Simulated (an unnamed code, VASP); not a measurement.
AlAs in VASP and in the unnamed code

File INCAR:

```
SYSTEM = AlAs
PREC     = Accurate       ! precision mode
ENCUT    = 400            ! plane-wave cutoff, eV
EDIFF    = 1E-6           ! SCF threshold, eV
ISMEAR   = 0              ! smearing method
SIGMA    = 0.05           ! smearing width, eV
LREAL    = .False.        ! projectors in reciprocal space
LASPH    = .True.         ! aspherical terms in the spheres
NELM     = 120            ! most SCF steps
ALGO     = Normal         ! electronic algorithm
ISIF     = 2              ! what is computed and relaxed
LWAVE    = .False.        ! write WAVECAR
LCHARG   = .False.        ! write CHGCAR
LDIPOL   = .True.       
IDIPOL   = 3            
DIPOL    = 0.5 0.5 0.366
GGA      = PE             ! functional
IVDW     = 12             ! dispersion correction
NBANDS   = 16             ! bands
GGA_COMPAT= .False.      
NELMDL   = -8
```

Contents of KPOINTS:

```
regular mesh
0
Gamma
  9 9 1
  0 0 0
```

Contents of POSCAR:

```
AlAs
1.0
    4.0381638309      0.0000000000      0.0000000000
   -2.0190819154      3.4971524622      0.0000000000
    0.0000000000      0.0000000000     18.4172773539
Al As
2 2
Direct
    0.3333333333      0.6666666667      0.2692384212
    0.1111111111      1.2222222222      0.4879807792
    0.6666666667      0.3333333333      0.2443357894
    0.4444444444      0.8888888889      0.4630781474
```

Input for the unnamed code:

```yaml
crystal:
  lattice:
    - [4.0381638309, 0.0, 0.0]
    - [-2.0190819154, 3.4971524622, 0.0]
    - [0.0, 0.0, 18.4172773539]
  atoms:
    - { symbol: Al, position: [0.3333333333, 0.6666666667, 0.2692384212] }
    - { symbol: As, position: [0.6666666667, 0.3333333333, 0.2443357894] }
    - { symbol: Al, position: [0.1111111111, 1.2222222222, 0.4879807792] }
    - { symbol: As, position: [0.4444444444, 0.8888888889, 0.4630781474] }
basis:
  ecutwfc: 420
kpoints:
  mp_grid: { grid: [9, 9, 1] }
hamiltonian:
  xc: pbe
  pseudopotentials: { kind: paw, paw: { folder: soft_1 } }
  dispersion: d3bj
scf:
  occupations: { method: gaussian, width: 0.05 }
output:
  forces: true
  eigenvalues: true
efield:
  axis: 3
  dipole_correction: true
  ramp_width: 0.04
```

Alike in both runs: task single point; functional PBE; dispersion D3(BJ); k mesh 9 × 9 × 1; occupations gaussian, width 0.05 eV; no spin polarisation.

|  | VASP | unnamed code |
| --- | --- | --- |
| version | VASP 6.6.1 | unnamed code |
| potentials or method | VASP PAW PBE potentials, release 64 (Al, As), cutoff 400 eV | scalar-relativistic, plane waves, PAW |
| valence electrons in the cell | 16 | 36 |

VASP gave:

```
gap on the k mesh at the Fermi level (eV) : 0.83
least direct gap on the mesh (eV)         : 1.03
rms of the force components (eV/Å)        : 0.109
```

Estimate the unnamed code's values.

gap on the k mesh at the Fermi level (eV): 0.84; least direct gap on the mesh (eV): 1.04; rms of the force components (eV/Å): 0.106.

VASP's potentials hold 16 valence electrons a cell and the unnamed code's 36, so a difference there can come from the potentials and not from the codes.

Cost of the runs:

- unnamed code: 18 s of wall time on 1 thread of an Arm Neoverse V2, started by `dft run input.yaml --threads 1 --pin off --max-ram 3072MiB --backend cpu --events-out ev --progress --plain --runs-dir out`.

Each run was timed once on a host shared with other jobs, which can slow it. A time includes anything else that the run computed. The unnamed code was a development build.
